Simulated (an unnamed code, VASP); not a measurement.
## KAg2Ge2: VASP beside the unnamed code

File INCAR:

```
  PREC = Accurate
  ENCUT = 500
  EDIFF = 1E-6
  ISMEAR = -1
  SIGMA = 0.1
  LREAL = False
  LASPH = True
  NELM = 120
  ALGO = Normal
  ISIF = 2
  LWAVE = False
  LCHARG = False
  NBANDS = 38
  GGA_COMPAT = False
```

File KPOINTS:

```
Automatic mesh
0
Gamma
  8 8 8
```

Contents of POSCAR:

```
KAg2Ge2
1.0
    0.0000000000      4.5978330000      0.0000000000
    4.5978330000      0.0000000000      0.0000000000
    2.2989170000      2.2989170000     -5.3658120000
Ge Ag K
2 2 1
Direct
    0.3800000000      0.3800000000      0.2400000000
    0.6200000000      0.6200000000      0.7600000000
    0.7500000000      0.2500000000      0.5000000000
    0.2500000000      0.7500000000      0.5000000000
    0.0000000000      0.0000000000      0.0000000000
```

Input for the unnamed code:

```yaml
crystal:
  lattice:
    - [0.0, 4.597833, 0.0]
    - [4.597833, 0.0, 0.0]
    - [2.298917, 2.298917, -5.365812]
  atoms:
    - { symbol: Ge, position: [0.38, 0.38, 0.24] }
    - { symbol: Ge, position: [0.62, 0.62, 0.76] }
    - { symbol: Ag, position: [0.75, 0.25, 0.5] }
    - { symbol: Ag, position: [0.25, 0.75, 0.5] }
    - { symbol: K, position: [0.0, 0.0, 0.0] }
  symmetry: { tolerance: 0.0003 }
kpoints:
  mp_grid: { grid: [8, 8, 8], shift: [0, 0, 0] }
  band_path:
    path:
      - [0.0, 0.0, 0.0]
      - [0.5, 0.5, 0.5]
      - [0.5, 0.5, 0.25]
      - [0.0, 0.5, 0.0]
      - [0.0, 0.0, 0.0]
      - [0.0, 0.0, -0.5]
      - [0.0, 0.40822054, -0.29588973]
      - [0.0, 0.59177946, 0.29588973]
      - [0.0, 0.0, 0.0]
      - [0.5, 0.5, 0.5]
      - [0.40822054, 0.59177946, 0.5]
    npoints: 6
magnetization:
  spin_polarized: false
scf:
  occupations: { method: fermi_dirac }
  lower_state_search: "off"
  max_iter: 200
hamiltonian:
  pseudopotentials: { kind: paw }
  xc: lda
basis:
  ecutwfc: 420
  fft_grid_basis: typed
output:
  forces: true
  stress: true
  eigenvalues: true
  bader: true
  populations: true
  elf: true
  write_potential: true
  volumetric_format: npy
  dos:
    e_range: [-12, 8]
    de: 0.05
    projected: { site_lists: { Ag: [Ag], Ge: [Ge], K: [K] } }
checkpoint:
  read: saved_state
```

Alike in both runs: task single point; functional LDA; k mesh 8 × 8 × 8; no spin polarisation.

|  | VASP | unnamed code |
| --- | --- | --- |
| version | VASP 6.6.1 | unnamed code |
| potentials or method | VASP PAW LDA potentials, release 64 (Ge_d, Ag, K_sv), cutoff 500 eV | PAW plane waves |
| occupations | fermi-dirac, width 0.1 eV | fermi-dirac |
| valence electrons in the cell | 59 | 75 |

|  | VASP | unnamed code | unnamed code less VASP |
| --- | --- | --- | --- |
| pressure (GPa) | -5.0 | -5.1 | -0.11 |
| traceless stress, the component that is largest in VASP (GPa) | -0.93 | -0.89 | +0.037 |
| rms of the force components (eV/Å) | 0.075 | 0.084 | +0.0090 |

LDA's correlation is that of Perdew and Zunger in VASP and of Perdew and Wang (1992) in the unnamed code. Atom by atom the forces differ by 0.009 eV/Å (rms over components). VASP's potentials hold 59 valence electrons a cell and the unnamed code's 75, so a difference there can come from the potentials and not from the codes.
